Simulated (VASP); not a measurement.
# B107HN108 (a cell with a defect) in VASP: relaxation of the atoms with PBE

Aim: the relaxation of the atoms of B107HN108 (a cell with a defect) with PBE.

Everything below comes from runs of VASP 6.6.1. Logs are shortened: lines on timing, memory, paths and dates and some standing lists are left out, and cuts for length are marked.

### 1 The cell of the first run

The cell holds a defect, 216 atoms: a = 12.930 Å, b = 12.930 Å, c = 12.991 Å, α = 90.00°, β = 90.00°, γ = 120.00°.

### 2 Relaxation of the atoms, PBE

The input, INCAR:

```
SYSTEM = B107HN108
PREC = Accurate
ENCUT = 520
EDIFF = 1E-7
ISMEAR = 0
SIGMA = 0.01
LREAL = Auto
LASPH = .TRUE.
NELM = 60
ALGO = Normal
ISIF = 2
LWAVE = .FALSE.
LCHARG = .FALSE.
GGA = PE
IBRION = 2
NSW = 100
EDIFFG = -0.03
NELECT = 864.0
NCORE = 2
```

The input, KPOINTS:

```
Automatic mesh
0
G
  1 1 1
  0 0 0
```

The input, POSCAR:

```
B107HN108
1.0
   11.1975469300      6.4649067300      0.0000000000
  -11.1975469300      6.4649067300      0.0000000000
    0.0000000000      0.0000000000     12.9909657500
B N H
107 108 1
Direct
    0.0000000000      0.2222222200      0.1250000000
    0.1111111100      0.1111111100      0.1250000000
    0.2222222200      0.0000000000      0.1250000000
    0.0000000000      0.1111111100      0.3750000000
    0.1111111100      0.0000000000      0.3750000000
    0.2222222200      0.2222222200      0.3750000000
[... 208 lines left out ...]
    0.8888888900      0.8888888900      0.6250000000
    0.5233420000      0.5233420000      0.3750000000
```

Potentials or basis: VASP PAW PBE potentials, release 64 (B, N, H).

Run with:

```bash
$ cat potpaw_PBE.64/B/POTCAR potpaw_PBE.64/N/POTCAR potpaw_PBE.64/H/POTCAR > POTCAR
$ mpirun -np 8 vasp_gam > vasp.out
```

OUTCAR:

```text
SYSTEM = B107HN108
   PREC = Accurate
   ENCUT = 520
   EDIFF = 1E-7
   ISMEAR = 0
   LREAL = Auto
   LASPH = .TRUE.
   NELM = 60
   ISIF = 2
   GGA = PE
   IBRION = 2
   NSW = 100
   EDIFFG = -0.03
   NELECT = 864.0

 ion  position               nearest neighbor table
   1  0.000  0.222  0.125- 124 1.44 111 1.44 185 1.44
   2  0.111  0.111  0.125- 113 1.44 112 1.44 111 1.44
   3  0.222  0.000  0.125- 147 1.44 112 1.44 137 1.44
   4  0.000  0.111  0.375- 182 1.44 108 1.44 109 1.44
   5  0.111  0.000  0.375- 132 1.44 110 1.44 109 1.44
   6  0.222  0.222  0.375- 109 1.44 122 1.44 144 1.44
[... 161 lines left out ...]
 168  0.333  0.889  0.375-  41 1.44  63 1.44  30 1.44
 169  0.444  0.778  0.375-  63 1.44  64 1.44  65 1.44
 170  0.556  0.667  0.375-  99 1.44  64 1.44
 171  0.333  0.778  0.125-  27 1.44  60 1.44  61 1.44
 172  0.444  0.667  0.125-  49 1.44  61 1.44  62 1.44
 173  0.556  0.889  0.125-  96 1.44  39 1.44  61 1.44
 174  0.333  0.889  0.875-  47 1.44  69 1.44  36 1.44
 175  0.444  0.778  0.875-  69 1.44  70 1.44  71 1.44
 176  0.556  0.667  0.875- 105 1.44  59 1.44  70 1.44
[... 13 lines left out ...]
 190  0.778  0.000  0.625- 102 1.44  80 1.44  79 1.44
 191  0.889  0.222  0.625-  79 1.44   7 1.44  92 1.44
 192  0.667  0.556  0.375- 100 1.44  87 1.44
 193  0.778  0.444  0.375-  88 1.44  87 1.44  89 1.44
 194  0.889  0.333  0.375-  16 1.44  88 1.44  77 1.44
 195  0.667  0.444  0.125-  51 1.44  85 1.44  84 1.44
 196  0.778  0.333  0.125-  72 1.44  85 1.44  86 1.44
 197  0.889  0.556  0.125-  98 1.44  13 1.44  85 1.44
 198  0.667  0.556  0.875- 106 1.44  59 1.44  93 1.44
[... 15 lines left out ...]
 214  0.778  0.667  0.625-  90 1.44 104 1.44 103 1.44
 215  0.889  0.889  0.625- 103 1.44  80 1.44  31 1.44
 216  0.523  0.523  0.375- 157 1.02

  LATTYP: Found a hexagonal cell.
 ALAT       =    12.9298134664
 C/A-ratio  =     1.0047295565

  Lattice vectors:

 A1 = (  11.1975469300,   6.4649067300,   0.0000000000)
 A2 = ( -11.1975469300,   6.4649067300,   0.0000000000)
 A3 = (   0.0000000000,   0.0000000000,  12.9909657500)

Analysis of symmetry for initial positions (statically):
=====================================================================
 Subroutine PRICEL returns:
 Original cell was already a primitive cell.

 Routine SETGRP: Setting up the symmetry group for a
 hexagonal supercell.

 Subroutine GETGRP returns: Found  4 space group operations
 (whereof  2 operations were pure point group operations)
 out of a pool of 24 trial point group operations.

The static configuration has the point symmetry C_1h.
 The point group associated with its full space group is C_2v.

[... 207 lines left out ...]
  Fermi-wavevector in a.u.,A,eV,Ry     =   1.263166  2.387038 21.709310  1.595589
  Thomas-Fermi vector in A             =   2.396537
   LORBIT       =      0    0 simple, 1 ext, 2 COOP (PROOUT), +10 PAW based schemes
   GGA     = PE    functional components
   LHFCALC =     F    Hartree Fock is set to
   AEXX    =    0.0000 exact exchange contribution
   IVDW    =     0    specifies the selected vdW correction
   LEPSILON=     F    determine dielectric tensor
   LRPA    =     F    only Hartree local field effects (RPA)
 conjugate gradient relaxation of ions
 non-spin polarized calculation
 Gauss-broadening in eV      SIGMA  =   0.01
  energy-cutoff  :      520.00
  volume of cell :     1880.86
 maximum number of plane-waves:     25255
   NGX = 49   NGY = 49   NGZ = 49

--------------------------------------- Ionic step        1  -------------------------------------------

 number of electron     864.0000129 magnetization

 Free energy of the ion-electron system (eV)
  ---------------------------------------------------
  ext. energy  EPLUGINS =         0.00000000
  ---------------------------------------------------
  free energy    TOTEN  =     -1875.80883560 eV

  energy without entropy =    -1875.80883560  energy(sigma->0) =    -1875.80883560

------------------------ aborting loop because EDIFF is reached ----------------------------------------

  FORCE on cell =-STRESS in cart. coord.  units (eV):
  Direction    XX          YY          ZZ          XY          YZ          ZX
  --------------------------------------------------------------------------------------
  -------------------------------------------------------------------------------------
  Total      154.7394777    150.6055527     54.2057101      0.0000000      0.0000000      0.0000000
  in kB      131.8120519    128.2906419     46.1741630      0.0000000      0.0000000      0.0000000
  external PRESSURE =     102.0922856 kB  Pullay stress =       0.0000000 kB
[... 731 lines left out ...]
  FREE ENERGIE OF THE ION-ELECTRON SYSTEM (eV)
  ---------------------------------------------------
  free  energy   TOTEN  =     -1876.6254844529 eV

  energy  without entropy=    -1876.6254844529  energy(sigma->0) =    -1876.62548445

[... ionic steps 4 to 33 ...]

--------------------------------------- Ionic step       34  -------------------------------------------

 number of electron     864.0000108 magnetization

------------------------ aborting loop because EDIFF is reached ----------------------------------------
[... 495 lines left out ...]
--------------------------------------- Ionic step       36  -------------------------------------------

 number of electron     864.0000108 magnetization

 Free energy of the ion-electron system (eV)
  ---------------------------------------------------
  ext. energy  EPLUGINS =         0.00000000
  ---------------------------------------------------
  free energy    TOTEN  =     -1876.76048061 eV

  energy without entropy =    -1876.76048061  energy(sigma->0) =    -1876.76048061

 E-fermi :   5.5109     XC(G=0): -10.2562

 val. band max:        5.4444657311   @ k =   0.0000   0.0000   0.0000
 cond. band min:       6.6736150007   @ k =   0.0000   0.0000   0.0000
 fundamental gap:      1.2291492696
 Fermi energy:         5.5109069141

 k-point     1 :       0.0000    0.0000    0.0000
  band No.  band energies     occupation
      1     -15.7480      2.00000
      2     -15.4122      2.00000
      3     -15.3861      2.00000
      4     -15.0526      2.00000
      5     -15.0440      2.00000
      6     -15.0424      2.00000
[... 436 lines left out ...]
    443       7.1394      0.00000
    444       7.1539      0.00000
 [bands above 444 left out]

------------------------ aborting loop because EDIFF is reached ----------------------------------------

  FORCE on cell =-STRESS in cart. coord.  units (eV):
  Direction    XX          YY          ZZ          XY          YZ          ZX
  --------------------------------------------------------------------------------------
  -------------------------------------------------------------------------------------
  Total      158.0560810    153.7853692     54.0211069      0.0000000      0.0000000      0.0000000
  in kB      134.6372410    130.9993116     46.0169121      0.0000000      0.0000000      0.0000000
  external PRESSURE =     103.8844882 kB  Pullay stress =       0.0000000 kB
[... 231 lines left out ...]
  FREE ENERGIE OF THE ION-ELECTRON SYSTEM (eV)
  ---------------------------------------------------
  free  energy   TOTEN  =     -1876.7604806075 eV

  energy  without entropy=    -1876.7604806075  energy(sigma->0) =    -1876.76048061

 reached required accuracy - stopping structural energy minimisation
```

CONTCAR:

```text
B107HN108
   1.00000000000000
    11.1975469299999997    6.4649067300000000    0.0000000000000000
   -11.1975469299999997    6.4649067300000000    0.0000000000000000
     0.0000000000000000    0.0000000000000000   12.9909657500000009
  B               N               H
   107   108     1
Direct
     0.0000890344453096    0.2222774539063511    0.1254207143164368
     0.1112691352022180    0.1112691352022180    0.1255232392988537
     0.2222774539063511    0.0000890344453096    0.1254207143164368
     0.9991673382560543    0.1100611160425906    0.3750000000000000
     0.1100611160425906    0.9991673382560543    0.3750000000000000
     0.2219033494719689    0.2219033494719689    0.3750000000000000
[... 208 lines left out ...]
     0.8888999877640757    0.8888999877640757    0.6242713947734205
     0.5225396049043610    0.5225396049043610    0.3750000000000000

  0.00000000E+00  0.00000000E+00  0.00000000E+00
  0.00000000E+00  0.00000000E+00  0.00000000E+00
  0.00000000E+00  0.00000000E+00  0.00000000E+00
  0.00000000E+00  0.00000000E+00  0.00000000E+00
  0.00000000E+00  0.00000000E+00  0.00000000E+00
  0.00000000E+00  0.00000000E+00  0.00000000E+00
[... 208 lines left out ...]
  0.00000000E+00  0.00000000E+00  0.00000000E+00
  0.00000000E+00  0.00000000E+00  0.00000000E+00
```

Wall time 1.9 h (8 MPI ranks of Intel Xeon Platinum 8375C at 2.90GHz (Ice Lake), shared host); peak memory 0.43 GiB.

Results:

* Free energy: -1876.7605 eV
* Energy gained by relaxing: 4.4 meV/atom
* Ionic steps: 36
* Largest force after relaxing: 0.024 eV/Å

The path:
```tsv
step	energy change (eV)	largest force (eV/Å)	pressure (GPa)
1	0.0000	4.4320	10.21
2	9.7451	19.2317	12.55
3	-0.8166	0.8475	10.34
4	-0.8171	0.7784	10.33
5	-0.7549	1.4131	10.43
6	-0.8796	0.4385	10.36
7	-0.8996	0.4137	10.37
8	-0.9056	0.2666	10.36
9	-0.9108	0.2726	10.38
10	-0.9135	0.1422	10.37
11	-0.9206	0.1218	10.39
12	-0.9210	0.1455	10.40
13	-0.9254	0.0825	10.41
14	-0.9255	0.0921	10.42
15	-0.9276	0.0581	10.42
16	-0.9277	0.0580	10.42
17	-0.9293	0.0581	10.42
18	-0.9295	0.0829	10.43
19	-0.9308	0.0497	10.42
20	-0.9311	0.0688	10.42
21	-0.9324	0.0531	10.42
22	-0.9333	0.0914	10.41
23	-0.9345	0.0721	10.41
24	-0.9365	0.0969	10.41
25	-0.9367	0.1178	10.40
26	-0.9381	0.1025	10.40
27	-0.9409	0.0849	10.40
28	-0.9399	0.2557	10.39
29	-0.9416	0.1226	10.40
30	-0.9438	0.1135	10.40
31	-0.9451	0.0993	10.39
32	-0.9473	0.0793	10.39
33	-0.9482	0.0817	10.39
34	-0.9504	0.0748	10.39
35	-0.9507	0.0750	10.39
36	-0.9516	0.0242	10.39
```

Levels at points of the mesh, in eV from the Fermi level:
| k point | band 429 | band 430 | band 431 | band 432 | band 433 | band 434 | band 435 | band 436 |
| --- | --- | --- | --- | --- | --- | --- | --- | --- |
| (0.00, 0.00, 0.00) | -1.68 | -1.64 | -1.15 | -0.07 | 1.16 | 1.16 | 1.17 | 1.22 |

Caveat: the k points lie up to 0.56 Å⁻¹ apart; the cell carries a net charge on a neutralising background, which shifts energy and pressure; the cell is charged against a uniform background, so pressure and absolute levels hang on convention.
